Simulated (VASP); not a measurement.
Input of a VASP 6.6.1 run:

The input INCAR:

```
  PREC = Accurate
  ENCUT = 520
  EDIFF = 1E-7
  ISMEAR = 0
  SIGMA = 0.05
  LREAL = F
  LASPH = T
  NELM = 100
  ALGO = Fast
  ISIF = 2
  LWAVE = F
  LCHARG = F
  GGA = PE
  NBANDS = 20
```

Contents of KPOINTS:

```
Automatic mesh
0
Gamma
  10 10 10
```

Contents of POSCAR:

```
AcCl2
1.0
    2.0622765800      1.1906559387      7.9611240160
   -2.0622765800      1.1906559387      7.9611240160
    0.0000000000     -2.3813118770      7.9611240160
Ac Cl
1 2
Direct
    0.0000000000      0.0000000000      0.0000000000
    0.2564572388      0.2564572388      0.2564572388
    0.7435427612      0.7435427612      0.7435427612
```

Potentials or basis: VASP PAW PBE potentials, release 64 (Ac, Cl).

Launch:

```console
$ cat potpaw_PBE.64/Ac/POTCAR potpaw_PBE.64/Cl/POTCAR > POTCAR
$ mpirun -np 1 vasp_std > vasp.out
```

Question: Predict the pressure.

Answer: -0.2 GPa.

Question: What does it give for the largest force?

Answer: 0.005 eV/Å.

Question: Estimate the band gap on the k mesh.

Answer: Zero (an odd number of electrons rules out a gap without spin polarisation).

Forces in eV/Å, atoms in the order of the input:
```
Ac   0.000  0.000  0.000
Cl   0.000  0.000  0.005
Cl   0.000  0.000 -0.005
```

Caveat: spin-orbit coupling is left out, which moves the levels of the heavy elements; an odd number of electrons without spin polarisation forces a metal; a magnetic or distorted state may lie lower.

Cost: the PBE single point behind this (3 atoms in its input) took 33 min of wall time on one MPI rank of Intel Xeon Platinum 8488C (Sapphire Rapids). The host was shared with other jobs.
